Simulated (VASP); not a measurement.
Here is a VASP 6.6.1 calculation.

The input INCAR:

```
SYSTEM = Rh
PREC = Accurate
ENCUT = 520
EDIFF = 1E-6
ISMEAR = 0
SIGMA = 0.15
LREAL = .FALSE.
LASPH = .TRUE.
NELM = 100
ALGO = Fast
ISIF = 2
LWAVE = .FALSE.
LCHARG = .FALSE.
GGA = PS
NBANDS = 22
```

Contents of KPOINTS:

```
Automatic mesh
0
G
  18 18 12
  0 0 0
```

File POSCAR:

```
Rh
1.0
    2.7309790422      0.0204823428      0.0000000000
   -1.3477512919      2.3548560564      0.0000000000
    0.0000000000      0.0000000000      4.4284890000
Rh
2
Direct
    0.6666666667      0.3333333333      0.7500000000
    0.3333333333      0.6666666667      0.2500000000
```

Potentials or basis: VASP PAW PBE potentials, release 64 (Rh_pv).

Command:

```console
$ cat potpaw_PBE.64/Rh_pv/POTCAR > POTCAR
$ mpirun -np 1 vasp_std > vasp.out
```

Q: What does it give for the pressure?

A: -13.6 GPa.

Q: What does it give for the largest force?

A: 0.027 eV/Å.

Q: What does it give for the band gap on the k mesh?

A: Zero (bands 15 and 16 overlap by 2.30 eV).

Forces on the atoms (eV/Å):
```
Rh   0.027  0.000  0.000
Rh  -0.027  0.000  0.000
```

Caveat: the cell differs from its parent crystal (strain +0.0150 x Voigt [0, 0, 0, 0, 0, 1]); the cell stands under tension; the PAW data sets were made with another functional, which shifts forces and pressure a little.

The PBEsol single point behind this (2 atoms in its input) needed 3.4 min of wall time on one MPI rank of Intel Xeon 6975P-C (Granite Rapids). The host was shared with other jobs.
